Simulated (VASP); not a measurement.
YHg2, 3 atoms in the cell. The typed cell holds 3 atoms: a = 4.779 Å, b = 4.779 Å, c = 3.542 Å, α = 90.00°, β = 90.00°, γ = 120.00°. 

```yaml
Program: VASP 6.6.1
Task: single point
Functional: PBEsol
Potentials_or_basis: VASP PAW PBE potentials, release 64 (Y_sv, Hg_sv_GW)
Cutoff: 500 eV
k_mesh: 5 × 5 × 6
Occupations: methfessel-paxton, width 0.01 eV
Spin: no spin polarisation
Dipole_correction: no
Further_INCAR_settings: ALGO = Normal; EDIFF = 1e-06; NBANDS = 32
```

Potentials or basis: VASP PAW PBE potentials, release 64 (Y_sv, Hg_sv_GW).

Run with:

```bash
$ cat potpaw_PBE.64/Y_sv/POTCAR potpaw_PBE.64/Hg_sv_GW/POTCAR > POTCAR
$ mpirun -np 1 vasp_std > vasp.out
```

Hardware: 1 thread of AMD EPYC 7R43 64-Core Processor (Zen 3), on a shared host.

**Question.** How long does it take, and how much memory?

**Answer.** Run time: 3.6 min on 1 thread of AMD EPYC 7R43 64-Core Processor (Zen 3), on a shared host, peak memory 0.29 GiB. Counts: scf iterations 13, k points 76.
